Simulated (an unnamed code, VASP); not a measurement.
# One calculation of Co, two programs

```
Co
1.0
     2.45642    0.00000    0.00000
    -1.22821    2.12732    0.00000
     0.00000    0.00000    3.96947
Co
2
Direct
  0.66667 0.33333 0.25001
  0.33333 0.66667 0.74999
```

Alike in both runs: task single point; functional PBEsol; k mesh 30 × 30 × 16; occupations gaussian, width 0.15 eV; collinear spin.

```csv
,VASP,unnamed code
version,VASP 6.6.1,unnamed code
potentials or method,"VASP PAW PBE potentials, release 64 (Co)","scalar-relativistic, plane waves, PAW"
plane-wave cutoff (eV),520,420
valence electrons in the cell,18,34
```

|  | VASP | unnamed code | unnamed code less VASP |
| --- | --- | --- | --- |
| gap on the k mesh at the Fermi level (eV) | none | none | - |
| pressure (GPa) | -0.9 | 0.0 | +0.90 |
| traceless stress, the component that is largest in VASP (GPa) | -0.06 | 0.02 | +0.085 |
| net moment per atom (μB) | 1.57 | 1.57 | +0.006 |
| size of the moment on the site where the two differ most (μB) | 1.57 | 1.64 | +0.063 |

VASP's potentials were made for PBE, not for PBEsol. Site moments also hang on the region over which each program counts them. A gap of «none» marks a metal or a gap that the smearing closes. VASP's potentials hold 18 valence electrons a cell and the unnamed code's 34, so a difference there can come from the potentials and not from the codes. The unnamed code's warnings: structure snapped to symmetry.

Cost of the runs:

- unnamed code: 20 s of wall time on 2 threads of an Intel Xeon 6975P-C (Granite Rapids), started by `dft run input.yaml --threads 2 --pin off --max-ram 5120MiB --backend cpu --events-out ev --progress --plain --runs-dir out`.

Each time is that of a single run on a shared host, so it is rough. A run may also have computed things that aren't shown. The unnamed code was a development build.
